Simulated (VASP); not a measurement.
# Br (P6/mmm) in VASP: relaxation of cell and atoms with PBEsol

Aim: the relaxation of cell and atoms of Br with PBEsol.

Program: VASP 6.6.1. These are calculated values, not measurements. Logs are shortened: lines on timing, memory, paths and dates and some standing lists are left out, and cuts for length are marked.

## Step 1: The cell of the first run

It takes space group P6/mmm (No. 191, hexagonal). Conventional cell: a = 2.468 Å, b = 2.468 Å, c = 2.320 Å, α = 90.00°, β = 90.00°, γ = 120.00°. Br (site symmetry 6/mmm) has 8 Br at 2.32 to 2.47 Å within 3.1 Å.

## Step 2: Relaxation of cell and atoms, PBEsol, target pressure 140 GPa, at which the enthalpy is minimised

INCAR

```
SYSTEM = Br
ALGO = Normal
EDIFF = 1E-7
EDIFFG = -0.005
ENCUT = 500
GGA = PS
GGA_COMPAT = .False.
IBRION = 2
ISIF = 3
ISMEAR = -1
LASPH = .True.
LCHARG = .False.
LREAL = .False.
LWAVE = .False.
NELM = 120
NELMIN = 4
NSW = 60
PREC = Accurate
PSTRESS = 1400.0
SIGMA = 0.08
```

KPOINTS

```
k-points
0
Gamma
  17 17 16
  0 0 0
```

POSCAR

```
Br
1.0
    2.4681245324      0.0000000000      0.0000000000
   -1.2340622662      2.1374585447      0.0000000000
    0.0000000000      0.0000000000      2.3200370604
Br
1
Direct
    0.0000000000      0.0000000000      0.0000000000
```

Potentials or basis: VASP PAW PBE potentials, release 64 (Br).

On the command line:

```bash
$ cat potpaw_PBE.64/Br/POTCAR > POTCAR
$ mpirun -np 1 vasp_std > vasp.out
```

OUTCAR:

```text
SYSTEM = Br
   EDIFF = 1E-7
   EDIFFG = -0.005
   ENCUT = 500
   GGA = PS
   IBRION = 2
   ISIF = 3
   ISMEAR = -1
   LASPH = .True.
   LREAL = .False.
   NELM = 120
   NELMIN = 4
   NSW = 60
   PREC = Accurate
   PSTRESS = 1400.0

 ion  position               nearest neighbor table
   1  0.000  0.000  0.000-

  LATTYP: Found a hexagonal cell.
 ALAT       =     2.4681245324
 C/A-ratio  =     0.9400000000

  Lattice vectors:

 A1 = (   2.4681245324,   0.0000000000,   0.0000000000)
 A2 = (  -1.2340622662,   2.1374585447,   0.0000000000)
 A3 = (   0.0000000000,   0.0000000000,   2.3200370604)

Analysis of symmetry for initial positions (statically):
=====================================================================
 Subroutine PRICEL returns:
 Original cell was already a primitive cell.

 Routine SETGRP: Setting up the symmetry group for a
 hexagonal supercell.

 Subroutine GETGRP returns: Found 24 space group operations
 (whereof 24 operations were pure point group operations)
 out of a pool of 24 trial point group operations.

The static configuration has the point symmetry D_6h.

Analysis of symmetry for dynamics (positions and initial velocities):
=====================================================================
 Subroutine PRICEL returns:
 Original cell was already a primitive cell.

 Routine SETGRP: Setting up the symmetry group for a
 hexagonal supercell.

 Subroutine GETGRP returns: Found 24 space group operations
 (whereof 24 operations were pure point group operations)
 out of a pool of 24 trial point group operations.

The dynamic configuration has the point symmetry D_6h.

 Subroutine INISYM returns: Found 24 space group operations
 (whereof 24 operations are pure point group operations),
 and found     1 'primitive' translations

----------------------------------------------------------------------------------------

                                     Primitive cell

  volume of cell :      12.2394

  direct lattice vectors                    reciprocal lattice vectors
     2.468124532  0.000000000  0.000000000     0.405165942  0.233922665  0.000000000
    -1.234062266  2.137458545  0.000000000     0.000000000  0.467845331  0.000000000
     0.000000000  0.000000000  2.320037060     0.000000000  0.000000000  0.431027597

  length of vectors
     2.468124532  2.468124532  2.320037060     0.467845331  0.467845331  0.431027597

  position of ions in fractional coordinates (direct lattice)
     0.000000000  0.000000000  0.000000000

  ion indices of the primitive-cell ions
   primitive index   ion index
                 1           1

----------------------------------------------------------------------------------------

 KPOINTS: k-points

Automatic generation of k-mesh.
 Grid dimensions read from file:
 generate k-points for:   17   17   16

 Generating k-lattice:

  Cartesian coordinates                     Fractional coordinates (reciprocal lattice)
     0.023833291  0.013760157  0.000000000     0.058823529  0.000000000  0.000000000
     0.000000000  0.027520314  0.000000000     0.000000000  0.058823529  0.000000000
     0.000000000  0.000000000  0.026939225     0.000000000  0.000000000  0.062500000

  Length of vectors
     0.027520314  0.027520314  0.026939225

  Shift w.r.t. Gamma in fractional coordinates (k-lattice)
     0.000000000  0.000000000  0.000000000

 Subroutine IBZKPT returns following result:
 ===========================================

 Found    297 irreducible k-points:

 Following reciprocal coordinates:
            Coordinates               Weight
  0.000000  0.000000  0.000000      1.000000
  0.058824  0.000000  0.000000      6.000000
  0.117647  0.000000  0.000000      6.000000
  0.176471 -0.000000  0.000000      6.000000
  0.235294  0.000000  0.000000      6.000000
  0.294118  0.000000  0.000000      6.000000
[... 16 lines left out ...]
  0.411765  0.117647  0.000000     12.000000
  0.176471  0.176471  0.000000      6.000000
 [... further k-points ...]
   k-points           NKPTS =    297   k-points in BZ     NKDIM =    297   number of bands    NBANDS=      7
   number of dos      NEDOS =    301   number of ions     NIONS =      1
   total plane-waves  NPLWV =   5832
   dimension x,y,z NGX =    18 NGY =   18 NGZ =   18
   dimension x,y,z NGXF=    36 NGYF=   36 NGZF=   36
   ions per type =               1
   NGX,Y,Z   is equivalent  to a cutoff of  12.12, 12.12, 12.90 a.u.
   NGXF,Y,Z  is equivalent  to a cutoff of  24.25, 24.25, 25.80 a.u.
 SYSTEM =  Br
   PREC   = accura    normal or accurate (medium, high low for compatibility)
   ISTART =      0    job   : 0-new  1-cont  2-samecut
   ICHARG =      2    charge: 1-file 2-atom 10-const
   ISPIN  =      1    spin polarized calculation?
   LNONCOLLINEAR =      F non collinear calculations
   LSORBIT =      F    spin-orbit coupling
   LASPH  =      T    aspherical Exc in radial PAW
   ENCUT  =  500.0 eV  36.75 Ry    6.06 a.u.   4.50  4.50  4.23*2*pi/ulx,y,z
   NELM   =    120;   NELMIN=  4; NELMDL= -5     # of ELM steps
   EDIFF  = 0.1E-06   stopping-criterion for ELM
   LREAL  =      F    real-space projection
   EDIFFG = -.5E-02   stopping-criterion for IOM
   NSW    =     60    number of steps for IOM
   IBRION =      2    ionic relax: 0-MD 1-quasi-New 2-CG
   NFREE  =      1    steps in history (QN), initial steepest desc. (CG)
   ISIF   =      3    stress and relaxation
   ISYM   =      2    0-nonsym 1-usesym 2-fastsym
   POTIM  = 0.5000    time-step for ionic-motion
   TEBEG  =    0.0;   TEEND  =   0.0 temperature during run
   PSTRESS= 1400.0 pullay stress
   NELECT =       7.0000    total number of electrons
   NUPDOWN=      -1.0000    fix difference up-down
   EMIN   =  10.00;   EMAX   =-10.00  energy-range for DOS
   EFERMI =   0.00;   METHOD = LEGACY
   ISMEAR =    -1;   SIGMA  =   0.08  broadening in eV -4-tet -1-fermi 0-gaus
   EFERMI_NEDOS =   21; number of points for ismear=-14 and -15
   IALGO  =     38    algorithm
   IMIX   =      4    mixing-type and parameters
     AMIX     =   0.40;   BMIX     =  1.00
     AMIX_MAG =   1.60;   BMIX_MAG =  1.00
  volume/ion in A,a.u.               =      12.24        82.60
  Fermi-wavevector in a.u.,A,eV,Ry     =   1.358900  2.567949 25.124657  1.846610
  Thomas-Fermi vector in A             =   2.485694
   LORBIT       =      0    0 simple, 1 ext, 2 COOP (PROOUT), +10 PAW based schemes
   GGA     = PS    functional components
   LHFCALC =     F    Hartree Fock is set to
   AEXX    =    0.0000 exact exchange contribution
   IVDW    =     0    specifies the selected vdW correction
   LEPSILON=     F    determine dielectric tensor
   LRPA    =     F    only Hartree local field effects (RPA)
 conjugate gradient relaxation of ions
 non-spin polarized calculation
  energy-cutoff  :      500.00
  volume of cell :       12.24
 maximum number of plane-waves:       332
 NGX is ok and might be reduce to    18

--------------------------------------- Ionic step        1  -------------------------------------------

 number of electron       6.9999998 magnetization

 Free energy of the ion-electron system (eV)
  ---------------------------------------------------
  ext. energy  EPLUGINS =         0.00000000
  ---------------------------------------------------
  free energy    TOTEN  =         2.39250792 eV

  energy without entropy =        2.40157879  energy(sigma->0) =        2.39704336

------------------------ aborting loop because EDIFF is reached ----------------------------------------

  FORCE on cell =-STRESS in cart. coord.  units (eV):
  Direction    XX          YY          ZZ          XY          YZ          ZX
  --------------------------------------------------------------------------------------
  -------------------------------------------------------------------------------------
  Total       13.7296512     13.7296512     12.1275136      0.0000000      0.0000000      0.0000000
  in kB     1797.2578710   1797.2578709   1587.5326354      0.0000000      0.0000000      0.0000000
  external PRESSURE =     327.3494591 kB  Pullay stress =    1400.0000000 kB
[... 22 lines left out ...]
  enthalpy is  TOTEN    =        13.0874181882 eV   P V=       10.6949102639

--------------------------------------- Ionic step        2  -------------------------------------------

 number of electron       7.0000003 magnetization

 E-fermi :   7.7387     XC(G=0): -11.4549

 val. band max:        7.6887687229   @ k =   0.1176   0.0588   0.4375
 cond. band min:       7.7421806679   @ k =   0.4706   0.0000   0.4375
 fundamental gap:      0.0534119450
 Fermi energy:         7.7387095044

 k-point     1 :       0.0000    0.0000    0.0000
  band No.  band energies     occupation
      1     -12.3140      2.00000
      2       7.9136      0.20197
      3       7.9136      0.20197
      4       9.5272      0.00000
      5      15.2239      0.00000
      6      17.5761      0.00000
      7      19.0819      0.00000
[... 295 lines left out ...]
  FREE ENERGIE OF THE ION-ELECTRON SYSTEM (eV)
  ---------------------------------------------------
  free  energy   TOTEN  =         1.4062066070 eV

  energy  without entropy=        1.4156592809  energy(sigma->0) =        1.41093294

  enthalpy is  TOTEN    =        12.9922485835 eV   P V=       11.5860419766

[... ionic steps 4 to 11 ...]

--------------------------------------- Ionic step       12  -------------------------------------------

 number of electron       7.0000000 magnetization

------------------------ aborting loop because EDIFF is reached ----------------------------------------

  FORCE on cell =-STRESS in cart. coord.  units (eV):
  Direction    XX          YY          ZZ          XY          YZ          ZX
  --------------------------------------------------------------------------------------
  -------------------------------------------------------------------------------------
  Total       11.4759928     11.4759928     11.4900757     -0.0000000      0.0000000      0.0000000
  in kB     1400.3228648   1400.3228646   1402.0412914     -0.0000000      0.0000000      0.0000000
  external PRESSURE =       0.8956736 kB  Pullay stress =    1400.0000000 kB
[... 59 lines left out ...]
  enthalpy is  TOTEN    =        12.9714150809 eV   P V=       11.4786273779

--------------------------------------- Ionic step       14  -------------------------------------------

 number of electron       7.0000001 magnetization

 Free energy of the ion-electron system (eV)
  ---------------------------------------------------
  ext. energy  EPLUGINS =         0.00000000
  ---------------------------------------------------
  free energy    TOTEN  =         1.49613937 eV

  energy without entropy =        1.50421857  energy(sigma->0) =        1.50017897

 E-fermi :  12.8432     XC(G=0): -12.8345

 val. band max:       12.8325705980   @ k =   0.4706   0.0000   0.4375
 cond. band min:      12.8799744343   @ k =   0.2353   0.1176   0.1250
 fundamental gap:      0.0474038363
 Fermi energy:        12.8432085835

 k-point     1 :       0.0000    0.0000    0.0000
  band No.  band energies     occupation
      1     -11.2219      2.00000
      2      13.5710      0.00022
      3      13.5710      0.00022
      4      14.5622      0.00000
      5      19.4060      0.00000
      6      23.8322      0.00000
      7      24.5916      0.00000
[... 258 lines left out ...]
  FREE ENERGIE OF THE ION-ELECTRON SYSTEM (eV)
  ---------------------------------------------------
  free  energy   TOTEN  =         1.4961393680 eV

  energy  without entropy=        1.5042185699  energy(sigma->0) =        1.50017897

  enthalpy is  TOTEN    =        12.9714096196 eV   P V=       11.4752702516

 reached required accuracy - stopping structural energy minimisation
```

It took 2.2 min on 1 thread of Intel Xeon 8481C, shared host; peak memory 0.14 GiB.

What came out:

```
Free energy                                                : 1.4961 eV
Relaxed volume                                             : 13.13 Å³/atom
Relaxed cell                                               : a = 2.569 Å, b = 2.569 Å, c = 2.297 Å, α = 90.00°, β = 90.00°, γ = 120.00°
Space group after relaxing (to 0.1 Å)                      : P6/mmm (No. 191)
Energy change on relaxing (the run minimises the enthalpy) : -896.4 meV/atom
Ionic steps                                                : 14
Pressure after relaxing                                    : 140.0 GPa
Band gap on the k mesh                                     : zero (an odd number of electrons rules out a gap without spin polarisation)
```

The path:
| step | energy change (eV) | largest force (eV/Å) | pressure (GPa) | volume (Å³) |
| --- | --- | --- | --- | --- |
| 1 | 0.0000 | 0.0000 | 172.73 | 12.24 |
| 2 | -3.0729 | 0.0000 | 46.45 | 17.20 |
| 3 | -0.9863 | 0.0000 | 133.93 | 13.26 |
| 4 | -0.8992 | 0.0000 | 137.27 | 13.16 |
| 5 | -0.8615 | 0.0000 | 143.74 | 13.11 |
| 6 | -0.9021 | 0.0000 | 139.77 | 13.14 |
| 7 | -0.9016 | 0.0000 | 139.85 | 13.14 |
| 8 | -0.8862 | 0.0000 | 140.37 | 13.12 |
| 9 | -0.8942 | 0.0000 | 140.12 | 13.13 |
| 10 | -0.8950 | 0.0000 | 140.07 | 13.13 |
| 11 | -0.8947 | 0.0000 | 140.08 | 13.13 |
| 12 | -0.8944 | 0.0000 | 140.09 | 13.13 |
| 13 | -0.8997 | 0.0000 | 139.81 | 13.14 |
| 14 | -0.8964 | 0.0000 | 140.00 | 13.13 |

Final structure:
```
Br
1.0
     2.56935    0.00000    0.00000
    -1.28467    2.22512    0.00000
     0.00000    0.00000    2.29705
Br
1
Cartesian
  0.0000 0.0000 0.0000
```

Caveat: the cell is relaxed towards a set pressure, so the run minimises the enthalpy, not the energy; the PAW data sets were made with another functional, which shifts forces and pressure a little; an odd number of electrons without spin polarisation forces a metal; a magnetic or distorted state may lie lower.

The gap in the log of VASP goes by the Fermi energy; the results here count the filled bands.